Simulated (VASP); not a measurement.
Er4Cl, 5 atoms in the cell. It takes space group Pm-3m (No. 221, cubic). Conventional cell: a = 5.191 Å, b = 5.191 Å, c = 5.191 Å, α = 90.00°, β = 90.00°, γ = 90.00°. Er (site symmetry m-3m) has 12 Er at 3.67 Å and 8 Cl at 4.50 Å within 4.8 Å. Er (site symmetry 4/mmm) has 2 Cl at 2.60 Å within 3.4 Å. Within 3.4 Å of Cl (site symmetry m-3m) lie 6 Er at 2.60 Å. The cell was generated, and may not be a known phase.

```yaml
Program: VASP 6.6.1
Task: single point
Functional: PBE
Potentials_or_basis: VASP PAW PBE potentials, release 64 (Er, Cl)
Cutoff: 690 eV
k_mesh: 8 × 8 × 8
Occupations: gaussian, width 0.1 eV
Spin: no spin polarisation
Dipole_correction: no
Second_try: not_converged
Further_INCAR_settings: ALGO = All; EDIFF = 1e-06; NBANDS = 56
```

Potentials or basis: VASP PAW PBE potentials, release 64 (Er, Cl).

Launch:

```console
$ cat potpaw_PBE.64/Er/POTCAR potpaw_PBE.64/Cl/POTCAR > POTCAR
$ mpirun -np 4 vasp_std > vasp.out
```

Hardware: 4 MPI ranks on Intel(R) Xeon(R) 6975P-C (Granite Rapids), with other jobs on the host.

Q: Estimate the wall time of this run.

A: It took 17 min on 4 MPI ranks on Intel(R) Xeon(R) 6975P-C (Granite Rapids) (shared host), peak memory 0.9 GiB a rank. Counts: scf iterations 211, k points 35.
